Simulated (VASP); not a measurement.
Input of a VASP 6.6.1 run:

INCAR

```
SYSTEM = SiH6C
ALGO = Normal
DIPOL = 0.5 0.5 0.616
EDIFF = 1E-6
ENCUT = 520
GGA = PE
IDIPOL = 3
ISIF = 2
ISMEAR = 0
IVDW = 12
LASPH = .TRUE.
LCHARG = .FALSE.
LDIPOL = .TRUE.
LREAL = .FALSE.
LWAVE = .FALSE.
NBANDS = 17
NELM = 60
PREC = Accurate
SIGMA = 0.05
```

The input KPOINTS:

```
k-points
0
G
  3 2 1
  0 0 0
```

POSCAR

```
SiH6C
1.0
    6.1499993395      0.0000000000      0.0000000000
    0.0000000000      8.6974124746      0.0000000000
    0.0000000000      0.0000000000     26.8745993395
C Si H
1 1 6
Direct
    0.7583855625      0.6356445757      0.6351705978
    0.9483189987      0.5320297391      0.5919801342
    0.5881638223      0.6221472012      0.6241116464
    0.7973961237      0.7591368772      0.6364852795
    0.7814482599      0.5891394378      0.6728381673
    1.1587321162      0.5152080595      0.6187603910
    1.2520168767      0.3384480492      0.5720413790
    0.8479953641      0.3740809087      0.5803202798
```

Potentials or basis: VASP PAW PBE potentials, release 64 (C, Si, H).

Launch:

```console
$ cat potpaw_PBE.64/C/POTCAR potpaw_PBE.64/Si/POTCAR potpaw_PBE.64/H/POTCAR > POTCAR
$ mpirun -np 1 vasp_std > vasp.out
```

Q: Estimate the dispersion energy per atom.

A: -0.019 eV.

Q: Estimate the gap between the frontier levels.

A: 0.04 eV (least direct gap 0.06 eV).

Q: What does it give for the largest force?

A: 1.199 eV/Å.

Forces on the atoms (eV/Å):
```
C   -0.092  0.498 -0.199
Si  -0.526 -0.969  0.471
H   -0.103 -0.042 -0.019
H   -0.041 -0.032  0.068
H    0.019 -0.103  0.080
H    0.486  0.167 -0.221
H   -0.026 -0.046  0.124
H    0.284  0.528 -0.304
```

Time and hardware: the PBE+D3(BJ) single point behind this (8 atoms in its input) took 6.3 min on one MPI rank of Intel Xeon Platinum 8488C (Sapphire Rapids). The host was shared with other jobs.
